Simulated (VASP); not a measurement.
Crystal: Al2O3.

```
CELL_PARAMETERS angstrom
9.54786 0.00000 0.00000
-4.77393 8.26869 0.00000
0.00000 0.00000 13.01358
ATOMIC_POSITIONS crystal
Al 0.33333 0.16667 0.18540
Al 0.33333 0.66667 0.18540
Al 0.83333 0.16667 0.18540
Al 0.83333 0.66667 0.18540
Al 0.16667 0.33333 0.01873
Al 0.16667 0.83333 0.01873
Al 0.66667 0.33333 0.01873
Al 0.66667 0.83333 0.01873
Al 0.16667 0.33333 0.31460
Al 0.16667 0.83333 0.31460
Al 0.66667 0.33333 0.31460
Al 0.66667 0.83333 0.31460
Al 0.16667 0.33333 0.51873
Al 0.16667 0.83333 0.51873
Al 0.66667 0.33333 0.51873
Al 0.66667 0.83333 0.51873
Al 0.00000 0.00000 0.35206
Al 0.00000 0.50000 0.35206
Al 0.50000 0.00000 0.35206
Al 0.50000 0.50000 0.35206
Al 0.00000 0.00000 0.14794
Al 0.00000 0.50000 0.14794
Al 0.50000 0.00000 0.14794
Al 0.50000 0.50000 0.14794
Al 0.00000 0.00000 0.64794
Al 0.00000 0.50000 0.64794
Al 0.50000 0.00000 0.64794
Al 0.50000 0.50000 0.64794
Al 0.00000 0.00000 0.85206
Al 0.00000 0.50000 0.85206
Al 0.50000 0.00000 0.85206
Al 0.50000 0.50000 0.85206
Al 0.33333 0.16667 0.68540
Al 0.33333 0.66667 0.68540
Al 0.83333 0.16667 0.68540
Al 0.83333 0.66667 0.68540
Al 0.33333 0.16667 0.48127
Al 0.33333 0.66667 0.48127
Al 0.83333 0.16667 0.48127
Al 0.83333 0.66667 0.48127
Al 0.33333 0.16667 0.98127
Al 0.33333 0.66667 0.98127
Al 0.83333 0.16667 0.98127
Al 0.83333 0.66667 0.98127
Al 0.16667 0.33333 0.81460
Al 0.16667 0.83333 0.81460
Al 0.66667 0.33333 0.81460
Al 0.66667 0.83333 0.81460
O 0.15293 0.00000 0.25000
O 0.15293 0.50000 0.25000
O 0.65293 0.00000 0.25000
O 0.65293 0.50000 0.25000
O 0.33333 0.01374 0.08333
O 0.33333 0.51374 0.08333
O 0.83333 0.01374 0.08333
O 0.83333 0.51374 0.08333
O 0.00000 0.15293 0.25000
O 0.00000 0.65293 0.25000
O 0.50000 0.15293 0.25000
O 0.50000 0.65293 0.25000
O 0.34707 0.34707 0.25000
O 0.34707 0.84707 0.25000
O 0.84707 0.34707 0.25000
O 0.84707 0.84707 0.25000
O 0.18041 0.16667 0.08333
O 0.18041 0.66667 0.08333
O 0.68041 0.16667 0.08333
O 0.68041 0.66667 0.08333
O 0.18041 0.01374 0.58333
O 0.18041 0.51374 0.58333
O 0.68041 0.01374 0.58333
O 0.68041 0.51374 0.58333
O 0.16667 0.18041 0.41667
O 0.16667 0.68041 0.41667
O 0.66667 0.18041 0.41667
O 0.66667 0.68041 0.41667
O 0.01374 0.33333 0.41667
O 0.01374 0.83333 0.41667
O 0.51374 0.33333 0.41667
O 0.51374 0.83333 0.41667
O 0.01374 0.18041 0.91667
O 0.01374 0.68041 0.91667
O 0.51374 0.18041 0.91667
O 0.51374 0.68041 0.91667
O 0.00000 0.34707 0.75000
O 0.00000 0.84707 0.75000
O 0.50000 0.34707 0.75000
O 0.50000 0.84707 0.75000
O 0.48626 0.31959 0.08333
O 0.48626 0.81959 0.08333
O 0.98626 0.31959 0.08333
O 0.98626 0.81959 0.08333
O 0.48626 0.16667 0.58333
O 0.48626 0.66667 0.58333
O 0.98626 0.16667 0.58333
O 0.98626 0.66667 0.58333
O 0.33333 0.31959 0.58333
O 0.33333 0.81959 0.58333
O 0.83333 0.31959 0.58333
O 0.83333 0.81959 0.58333
O 0.31959 0.48626 0.41667
O 0.31959 0.98626 0.41667
O 0.81959 0.48626 0.41667
O 0.81959 0.98626 0.41667
O 0.31959 0.33333 0.91667
O 0.31959 0.83333 0.91667
O 0.81959 0.33333 0.91667
O 0.81959 0.83333 0.91667
O 0.34707 0.00000 0.75000
O 0.34707 0.50000 0.75000
O 0.84707 0.00000 0.75000
O 0.84707 0.50000 0.75000
O 0.15293 0.15293 0.75000
O 0.15293 0.65293 0.75000
O 0.65293 0.15293 0.75000
O 0.65293 0.65293 0.75000
O 0.16667 0.48626 0.91667
O 0.16667 0.98626 0.91667
O 0.66667 0.48626 0.91667
O 0.66667 0.98626 0.91667
```

Base run:

* Program: VASP 6.6.1
* Functional: PBE0
* Potentials or basis: VASP PAW PBE potentials, release 64 (Al, O)
* Cutoff: 520 eV
* k mesh: 1 × 1 × 1, shifted
* Occupations: fermi-dirac, width 0.05 eV
* Spin: no spin polarisation

Its results: band gap on the k mesh 9.90 eV; pressure -2.7 GPa; largest force 0.021 eV/Å.

**Question.** The run is repeated on the same cell with these changes: functional from PBE0 to HSE06. What comes out?

**Answer.** Band gap on the k mesh 9.10 eV; pressure -2.8 GPa; largest force 0.020 eV/Å.

Caveats: the PAW data sets were made with another functional, which shifts forces and pressure a little; a shifted mesh leaves out Γ, where band edges can lie.

A k mesh can miss the band edges.

Wall times with 120 atoms in the input: PBE0 single point, 22 min; HSE06 single point, 23 min. They ran on 4 MPI ranks of Intel Xeon 6975P-C (Granite Rapids). Launch command: `mpirun -np 4 vasp_std > vasp.out`. Each time covers all that its run computed. The hosts were shared with other jobs, which can slow a run.
